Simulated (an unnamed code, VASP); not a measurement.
One calculation of Hf3Ta, two programs

```
CELL_PARAMETERS angstrom
3.15892 0.00000 0.00000
0.00000 4.99859 0.00000
0.00000 0.00000 19.64760
ATOMIC_POSITIONS crystal
Ta 0.00000 0.75000 0.41516
Hf 0.50000 0.25000 0.45680
Hf 0.50000 0.75000 0.54320
Hf 0.00000 0.25000 0.58484
```

Alike in both runs: task single point; functional PBEsol; k mesh 10 × 7 × 1; occupations fermi-dirac, width 0.05 eV; no spin polarisation.

|  | VASP | unnamed code |
| --- | --- | --- |
| version | VASP 6.6.1 | unnamed code |
| potentials or method | VASP PAW PBE potentials, release 64 (Ta_pv, Hf_pv), cutoff 520 eV | all-electron LAPW, scalar-relativistic |

VASP gave:

```
rms of the force components (eV/Å) : 0.576
```

Task: What did the unnamed code give for the same quantities?

Result: rms of the force components (eV/Å): 0.571.

VASP's potentials were made for PBE, not for PBEsol. Atom by atom the forces differ by 0.024 eV/Å (rms over components). The unnamed code ran all-electron here, and VASP with PAW potentials.

Neither program's run includes spin-orbit coupling.

Cost of the runs:

- unnamed code: 239 s of wall time on 1 thread of an Intel Xeon Platinum 8488C (Sapphire Rapids), started by `dft run input.yaml --threads 1 --pin off --max-ram 3584MiB --backend cpu --events-out ev --progress --plain --runs-dir out`.

Each time is that of a single run on a shared host, so it is rough. A time includes anything else that the run computed. The unnamed code was a development build. These times show the scale of the cost.
